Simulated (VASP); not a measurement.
BaY:

```
CELL_PARAMETERS angstrom
4.04332 0.00000 0.00000
0.00000 4.04332 0.00000
0.00000 0.00000 4.04332
ATOMIC_POSITIONS crystal
Ba 0.00000 0.00000 0.00000
Y 0.50000 0.50000 0.50000
```

* Program: VASP 6.6.1
* Task: relaxation of cell and atoms
* Functional: PBE
* Potentials or basis: VASP PAW PBE potentials, release 64 (Ba_sv, Y_sv)
* Cutoff: 600 eV
* k mesh: 4 × 4 × 4
* Occupations: gaussian, width 0.1 eV
* Spin: no spin polarisation

At the start: pressure 8.3 GPa; volume 33.05 Å³/atom.

Task: How do energy, volume and symmetry change on relaxing?

Result: Over 3 steps the energy falls by 246.7 meV/atom and the volume is 44.03 Å³/atom (+33.2 %); space group Pm-3m (No. 221, to 0.1 Å) before and after.

Step by step:
```csv
step,energy change (eV),largest force (eV/Å),pressure (GPa),volume (Å³)
1,0.0000,0.0000,8.31,66.10
2,-0.4769,0.0000,1.01,83.89
3,-0.4935,0.0000,0.13,88.06
```

Final structure:
```xyz
2
Lattice="4.4491 0.0000 0.0000 0.0000 4.4491 0.0000 0.0000 0.0000 4.4491" Properties=species:S:1:pos:R:3 pbc="T T T"
Ba    0.0000    0.0000    0.0000
Y     2.2245    2.2245    2.2245
```

Caveat: the k points lie up to 0.35 Å⁻¹ apart in the final cell, too coarse for converged energies and pressures of a metal; the volume moved by over 15 % at a fixed basis, so the end points are rough.

Run time: the PBE cell relaxation behind this (2 atoms in its input) needed 64 s of wall time on one MPI rank of Intel Xeon 6975P-C (Granite Rapids). Launch command: `mpirun -np 1 vasp_std > vasp.out`. The host was shared with other jobs, which can slow a run.
